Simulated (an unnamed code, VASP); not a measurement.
**Two plane-wave programs on CdHg3Se4**

```xyz
8
Lattice="4.4412 0.0000 0.0000 0.0000 4.4245 6.2397 0.0000 -4.4245 6.2397" Properties=species:S:1:pos:R:3 pbc="T T T"
Cd    2.2206    0.0000    6.2325
Hg    0.0000    2.2114    3.1197
Hg    0.0000   -2.2114    3.1197
Hg    2.2206    0.0000    0.0036
Se    0.0000    0.0000   10.9238
Se    0.0000    0.0000    4.6982
Se    2.2206   -2.1992    7.7902
Se    2.2206    2.1992    7.7902
```

Alike in both runs: functional PBE; k mesh 4 × 4 × 4; occupations gaussian, width 0.1 eV; no spin polarisation.

The unnamed code relaxed the structure, and its values are those at the end. VASP's run is a single point on that final structure, the one shown.

```csv
,VASP,unnamed code
version,VASP 6.6.1,unnamed code
potentials or method,"VASP PAW PBE potentials, release 64 (Cd, Hg, Se)","scalar-relativistic, plane waves, PAW"
plane-wave cutoff (eV),520,420
valence electrons in the cell,72,144
```

```csv
,VASP,unnamed code,unnamed code less VASP
gap on the k mesh at the Fermi level (eV),none,none,-
pressure (GPa),-0.1,-0.2,-0.19
rms of the force components (eV/Å),0.004,0.004,-0.0001
```

A gap of «none» marks a metal or a gap that the smearing closes. The functional is the same, so the differences come from potentials, cutoffs and numerics. VASP's potentials hold 72 valence electrons a cell and the unnamed code's 144, so a difference there can come from the potentials and not from the codes.

Spin-orbit coupling is off throughout.

Cost of the runs:

- unnamed code: 111 s of wall time on 1 thread of an Intel Xeon 6975P-C (Granite Rapids), started by `dft run input.yaml --threads 1 --pin off --max-ram 2560MiB --backend cpu --events-out ev --progress --plain --runs-dir out`.

Each time is that of a single run on a shared host, so it is rough. The unnamed code's time covers its whole relaxation, of 4 steps. The unnamed code was a development build.
